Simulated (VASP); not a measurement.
Here is a VASP 6.6.1 calculation.

Contents of INCAR:

```
SYSTEM = LaS
  PREC = Accurate
  ENCUT = 500
  EDIFF = 1E-6
  ISMEAR = 0
  SIGMA = 0.1
  LREAL = .False.
  LASPH = .True.
  NELM = 200
  ALGO = Normal
  ISIF = 2
  LWAVE = .False.
  LCHARG = .False.
  GGA = CA
  NBANDS = 16
  GGA_COMPAT = .False.
  LMAXMIX = 6
```

KPOINTS

```
regular mesh
0
Gamma
  14 14 14
  0 0 0
```

File POSCAR:

```
LaS
1.0
    3.4177818394      0.0000000000      0.0000000000
    0.0000000000      3.4177818394      0.0000000000
    0.0000000000      0.0000000000      3.4177818394
La S
1 1
Direct
    0.0000000000      0.0000000000      0.0000000000
    0.5000000000      0.5000000000      0.5000000000
```

Potentials or basis: VASP PAW LDA potentials, release 64 (La, S).

The run is started by

```sh
$ cat potpaw_LDA.64/La/POTCAR potpaw_LDA.64/S/POTCAR > POTCAR
$ mpirun -np 1 vasp_std > vasp.out
```

(1) Estimate the band gap on the k mesh.

(2) Predict the pressure.

Results:

(1) zero (an odd number of electrons rules out a gap without spin polarisation).

(2) 7.1 GPa.

Caveat: the cell stands under pressure; spin-orbit coupling is left out, which moves the levels of the heavy elements; an odd number of electrons without spin polarisation forces a metal; a magnetic or distorted state may lie lower.

Timing: the LDA single point behind this (2 atoms in its input) took 42 s on one MPI rank of Intel Xeon (Emerald Rapids). The host was shared with other jobs.
